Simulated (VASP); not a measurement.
# Si7Ge (R3m) in VASP: a series of runs

Runs on Si7Ge. Level: PBEsol. Tasks: single point.

Program: VASP 6.6.1. These are calculated values, not measurements. Logs are shortened: lines on timing, memory, paths and dates and some standing lists are left out, and cuts for length are marked.

**1. The cell of the first run**

The structure is trigonal, space group R3m (No. 160). Conventional cell: a = 7.729 Å, b = 7.729 Å, c = 9.466 Å, α = 90.00°, β = 90.00°, γ = 120.00°. Si (site symmetry 3m) has 3 Si at 2.36 Å and 1 Ge at 2.84 Å within 3.1 Å. Within 3.1 Å of Si (site symmetry m) lie 4 Si at 2.36 Å. Within 3.0 Å of Si (site symmetry m) lie 1 Ge at 2.28 Å and 3 Si at 2.36 Å. Ge (site symmetry 3m) has 4 Si at 2.28 to 2.84 Å within 3.0 Å.

**2. Single point, PBEsol (atom 8 (Ge) moved -0.450 Å towards its neighbour atom 1 (Si) at 2.391 Å)**

INCAR

```
SYSTEM = Si7Ge
PREC = Accurate
ENCUT = 520
EDIFF = 1E-6
ISMEAR = 0
SIGMA = 0.03
LREAL = .False.
LASPH = .True.
NELM = 60
ALGO = Normal
ISIF = 2
LWAVE = .False.
LCHARG = .True.
GGA = PS
LELF = .True.
LVHAR = .True.
NBANDS = 31
```

KPOINTS

```
Automatic mesh
0
Gamma
  6 6 6
  0 0 0
```

POSCAR

```
Si7Ge
1.0
    5.4653950700      0.0000000000      0.0000000000
    0.0000000000      5.4653950700      0.0000000000
    0.0000000000      0.0000000000      5.4653950700
Si Ge
7 1
Direct
    0.2526152100      0.2526152100      0.2526152100
    0.0000000000      0.5000000000      0.5000000000
    0.5000000000      0.5000000000      0.0000000000
    0.5000000000      0.0000000000      0.5000000000
    0.7473847900      0.2526152100      0.7473847900
    0.7473847900      0.7473847900      0.2526152100
    0.2526152100      0.7473847900      0.7473847900
   -0.0475368419     -0.0475368419     -0.0475368419
```

Potentials or basis: VASP PAW PBE potentials, release 64 (Si, Ge_d).

The run is started by

```sh
$ cat potpaw_PBE.64/Si/POTCAR potpaw_PBE.64/Ge_d/POTCAR > POTCAR
$ mpirun -np 1 vasp_std > vasp.out
```

OUTCAR:

```text
SYSTEM = Si7Ge
   PREC = Accurate
   ENCUT = 520
   EDIFF = 1E-6
   ISMEAR = 0
   LREAL = .False.
   LASPH = .True.
   NELM = 60
   ISIF = 2
   GGA = PS

 ion  position               nearest neighbor table
   1  0.253  0.253  0.253-   2 2.36   3 2.36   4 2.36   8 2.84
   2  0.000  0.500  0.500-   1 2.36   5 2.36   6 2.36   7 2.36
   3  0.500  0.500  0.000-   1 2.36   5 2.36   6 2.36   7 2.36
   4  0.500  0.000  0.500-   1 2.36   5 2.36   6 2.36   7 2.36
   5  0.747  0.253  0.747-   8 2.28   3 2.36   4 2.36   2 2.36
   6  0.747  0.747  0.253-   8 2.28   3 2.36   4 2.36   2 2.36
   7  0.253  0.747  0.747-   8 2.28   3 2.36   4 2.36   2 2.36
   8  0.952  0.952  0.952-   5 2.28   6 2.28   7 2.28   1 2.84

  LATTYP: Found a simple cubic cell.
 ALAT       =     5.4653950700

  Lattice vectors:

 A1 = (   5.4653950700,   0.0000000000,   0.0000000000)
 A2 = (   0.0000000000,   5.4653950700,   0.0000000000)
 A3 = (   0.0000000000,   0.0000000000,   5.4653950700)

Analysis of symmetry for initial positions (statically):
=====================================================================
 Subroutine PRICEL returns:
 Original cell was already a primitive cell.

 Routine SETGRP: Setting up the symmetry group for a
 simple cubic supercell.

 Subroutine GETGRP returns: Found  6 space group operations
 (whereof  6 operations were pure point group operations)
 out of a pool of 48 trial point group operations.

The static configuration has the point symmetry C_3v.

Analysis of symmetry for dynamics (positions and initial velocities):
=====================================================================
 Subroutine PRICEL returns:
 Original cell was already a primitive cell.

 Routine SETGRP: Setting up the symmetry group for a
 simple cubic supercell.

 Subroutine GETGRP returns: Found  6 space group operations
 (whereof  6 operations were pure point group operations)
 out of a pool of 48 trial point group operations.

The dynamic configuration has the point symmetry C_3v.

 Subroutine INISYM returns: Found  6 space group operations
 (whereof  6 operations are pure point group operations),
 and found     1 'primitive' translations

----------------------------------------------------------------------------------------

                                     Primitive cell

  volume of cell :     163.2543

  direct lattice vectors                    reciprocal lattice vectors
     5.465395070  0.000000000  0.000000000     0.182969390  0.000000000  0.000000000
[... 99 lines left out ...]
   LREAL  =      F    real-space projection
   EDIFFG = 0.1E-04   stopping-criterion for IOM
   NSW    =      0    number of steps for IOM
   IBRION =     -1    ionic relax: 0-MD 1-quasi-New 2-CG
   NFREE  =      0    steps in history (QN), initial steepest desc. (CG)
   ISIF   =      2    stress and relaxation
   ISYM   =      2    0-nonsym 1-usesym 2-fastsym
   POTIM  = 0.5000    time-step for ionic-motion
   TEBEG  =    0.0;   TEEND  =   0.0 temperature during run
   PSTRESS=    0.0 pullay stress
   NELECT =      42.0000    total number of electrons
   NUPDOWN=      -1.0000    fix difference up-down
   EMIN   =  10.00;   EMAX   =-10.00  energy-range for DOS
   EFERMI =   0.00;   METHOD = LEGACY
   ISMEAR =     0;   SIGMA  =   0.03  broadening in eV -4-tet -1-fermi 0-gaus
   EFERMI_NEDOS =   21; number of points for ismear=-14 and -15
   IALGO  =     38    algorithm
   IMIX   =      4    mixing-type and parameters
     AMIX     =   0.40;   BMIX     =  1.00
     AMIX_MAG =   1.60;   BMIX_MAG =  1.00
  volume/ion in A,a.u.               =      20.41       137.71
  Fermi-wavevector in a.u.,A,eV,Ry     =   1.041205  1.967593 14.750191  1.084108
  Thomas-Fermi vector in A             =   2.175816
   LORBIT       =      0    0 simple, 1 ext, 2 COOP (PROOUT), +10 PAW based schemes
   GGA     = PS    functional components
   LHFCALC =     F    Hartree Fock is set to
   AEXX    =    0.0000 exact exchange contribution
   IVDW    =     0    specifies the selected vdW correction
   LEPSILON=     F    determine dielectric tensor
   LRPA    =     F    only Hartree local field effects (RPA)
 non-spin polarized calculation
 Gauss-broadening in eV      SIGMA  =   0.03
  energy-cutoff  :      520.00
  volume of cell :      163.25
 maximum number of plane-waves:      4436
 NGX is ok and might be reduce to    42

 number of electron      42.0000023 magnetization

 Free energy of the ion-electron system (eV)
  ---------------------------------------------------
  ext. energy  EPLUGINS =         0.00000000
  ---------------------------------------------------
  free energy    TOTEN  =       -44.32772460 eV

  energy without entropy =      -44.32754910  energy(sigma->0) =      -44.32763685

 E-fermi :   5.8725     XC(G=0):  -9.6300

 val. band max:        5.8361875388   @ k =  -0.1667   0.1667   0.0000
 cond. band min:       5.8865768003   @ k =   0.0000   0.0000   0.0000
 fundamental gap:      0.0503892616
 Fermi energy:         5.8725244222

 k-point     1 :       0.0000    0.0000    0.0000
  band No.  band energies     occupation
      1     -18.6443      2.00000
      2     -18.6258      2.00000
      3     -18.6258      2.00000
      4     -18.6055      2.00000
      5     -18.6055      2.00000
      6      -6.5596      2.00000
[... 805 lines left out ...]
     30      10.0162      0.00000
     31      10.5091      0.00000

 [... further k-points ...]
[... 5 lines left out ...]
  --------------------------------------------------------------------------------------
  -------------------------------------------------------------------------------------
  Total        0.7026473      0.7026473      0.7026473     -1.5464331     -1.5464331     -1.5464331
  in kB        6.8957782      6.8957782      6.8957782    -15.1766891    -15.1766891    -15.1766891
  external PRESSURE =       6.8957782 kB  Pullay stress =       0.0000000 kB

 VOLUME and BASIS-vectors are now :
 -----------------------------------------------------------------------------
  energy-cutoff  :      520.00
  volume of cell :      163.25
      direct lattice vectors                 reciprocal lattice vectors
     5.465395070  0.000000000  0.000000000     0.182969390  0.000000000  0.000000000
     0.000000000  5.465395070  0.000000000     0.000000000  0.182969390  0.000000000
     0.000000000  0.000000000  5.465395070     0.000000000  0.000000000  0.182969390

 POSITION                                       TOTAL-FORCE (eV/Angst)
 -----------------------------------------------------------------------------------
      1.38064      1.38064      1.38064        -0.849817     -0.849817     -0.849817
      0.00000      2.73270      2.73270         0.362066     -0.225642     -0.225642
      2.73270      2.73270      0.00000        -0.225642     -0.225642      0.362066
      2.73270      0.00000      2.73270        -0.225642      0.362066     -0.225642
      4.08475      1.38064      4.08475        -0.585082      0.573298     -0.585082
      4.08475      4.08475      1.38064        -0.585082     -0.585082      0.573298
      1.38064      4.08475      4.08475         0.573298     -0.585082     -0.585082
      5.20559      5.20559      5.20559         1.535902      1.535902      1.535902
 -----------------------------------------------------------------------------------
    total drift:                               -0.000049     -0.000049     -0.000049

  FREE ENERGIE OF THE ION-ELECTRON SYSTEM (eV)
  ---------------------------------------------------
  free  energy   TOTEN  =       -44.3277246007 eV

  energy  without entropy=      -44.3275490951  energy(sigma->0) =      -44.32763685
```

OSZICAR:

```text
N       E                     dE             d eps       ncg     rms          rms(c)
DAV:   1     0.219657331961E+03    0.21966E+03   -0.16317E+04  2439   0.175E+03
DAV:   2    -0.120376326609E+02   -0.23169E+03   -0.21766E+03  2090   0.439E+02
DAV:   3    -0.437363089378E+02   -0.31699E+02   -0.31103E+02  2441   0.102E+02
DAV:   4    -0.451578443469E+02   -0.14215E+01   -0.14179E+01  2521   0.244E+01
DAV:   5    -0.451928474759E+02   -0.35003E-01   -0.34999E-01  2528   0.391E+00    0.959E+00
DAV:   6    -0.445904410081E+02    0.60241E+00   -0.30765E-01  2356   0.262E+00    0.568E+00
DAV:   7    -0.443253303396E+02    0.26511E+00   -0.55652E-01  2153   0.315E+00    0.390E-01
DAV:   8    -0.443271456552E+02   -0.18153E-02   -0.48912E-02  2471   0.158E+00    0.214E-01
DAV:   9    -0.443275833563E+02   -0.43770E-03   -0.20980E-03  2562   0.291E-01    0.132E-01
DAV:  10    -0.443277087982E+02   -0.12544E-03   -0.35270E-04  2313   0.103E-01    0.454E-02
DAV:  11    -0.443277236868E+02   -0.14889E-04   -0.55194E-05  2403   0.422E-02    0.103E-02
DAV:  12    -0.443277249678E+02   -0.12811E-05   -0.56489E-06  2514   0.120E-02    0.586E-03
DAV:  13    -0.443277246007E+02    0.36709E-06   -0.11645E-06  1650   0.642E-03
   1 F= -.44327725E+02 E0= -.44327637E+02  d E =-.175506E-03
```

stdout:

```text
POSCAR found type information on POSCAR SiGe
 POSCAR found :  2 types and       8 ions
 scaLAPACK will be used
 -----------------------------------------------------------------------------
|                                                                             |
|                                                                             |
|     You enforced a specific xc type in the INCAR file but a different       |
|     I HOPE YOU KNOW WHAT YOU ARE DOING!                                     |
|                                                                             |
 -----------------------------------------------------------------------------

 LDA part: xc-table for (Slater+PW92), standard interpolation
 POSCAR, INCAR and KPOINTS ok, starting setup
 FFT: planning ... GRIDC
 FFT: planning ... GRID_SOFT
 FFT: planning ... GRID
 WAVECAR not read
 entering main loop
```

Wall time 69 s (1 thread of Intel Xeon 6975P-C (Granite Rapids), shared host); peak memory 0.33 GiB.

Results:

```
Free energy            : -44.3277 eV
Pressure               : 0.7 GPa
Largest force          : 2.660 eV/Å
Band gap on the k mesh : 0.05 eV (least direct gap 0.41 eV)
```

Forces in eV/Å, atoms in the order of the input:
```
Si  -0.850 -0.850 -0.850
Si   0.362 -0.226 -0.226
Si  -0.226 -0.226  0.362
Si  -0.226  0.362 -0.226
Si  -0.585  0.573 -0.585
Si  -0.585 -0.585  0.573
Si   0.573 -0.585 -0.585
Ge   1.536  1.536  1.536
```

Stress tensor (GPa, compression positive):
```
 0.69 -1.52 -1.52
-1.52  0.69 -1.52
-1.52 -1.52  0.69
```

Caveat: the cell differs from its parent crystal (atom 8 (Ge) moved -0.450 Å towards its neighbour atom 1 (Si) at 2.391 Å); the PAW data sets were made with another functional, which shifts forces and pressure a little. A k mesh can miss the band edges.

(Part 1 of 2 ends here.)
